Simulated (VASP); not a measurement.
A run of VASP 6.6.1:

File INCAR:

```
SYSTEM = ZnSe
PREC = Accurate ; ENCUT = 500
EDIFF = 1E-6 ; ISMEAR = 0
SIGMA = 0.01 ; LREAL = .False.
LASPH = .True. ; NELM = 120
ALGO = Normal ; ISIF = 2
LWAVE = .False. ; LCHARG = .False.
GGA = PE ; NBANDS = 16
GGA_COMPAT = .False.
```

The input KPOINTS:

```
Automatic mesh
0
Gamma
  4 4 4
  0 0 0
```

Contents of POSCAR:

```
ZnSe
1.0
    0.0000000000      2.8338000000      2.8338000000
    2.8338000000      0.0000000000      2.8338000000
    2.8338000000      2.8338000000      0.0000000000
Zn Se
1 1
Direct
    0.0061152990      0.0132293126     -0.0043677583
    0.2358248269      0.2780074259      0.2363759656
```

Potentials or basis: VASP PAW PBE potentials, release 64 (Zn, Se).

Command:

```sh
$ cat potpaw_PBE.64/Zn/POTCAR potpaw_PBE.64/Se/POTCAR > POTCAR
$ mpirun -np 1 vasp_std > vasp.out
```

Hardware: 1 thread of Intel Xeon 8259CL, on a shared host.

Q: How long does it take, and how much memory?

A: Wall time 27 s on 1 thread of Intel Xeon 8259CL (shared host), peak memory 0.17 GiB. Counts: scf iterations 13, k points 24.
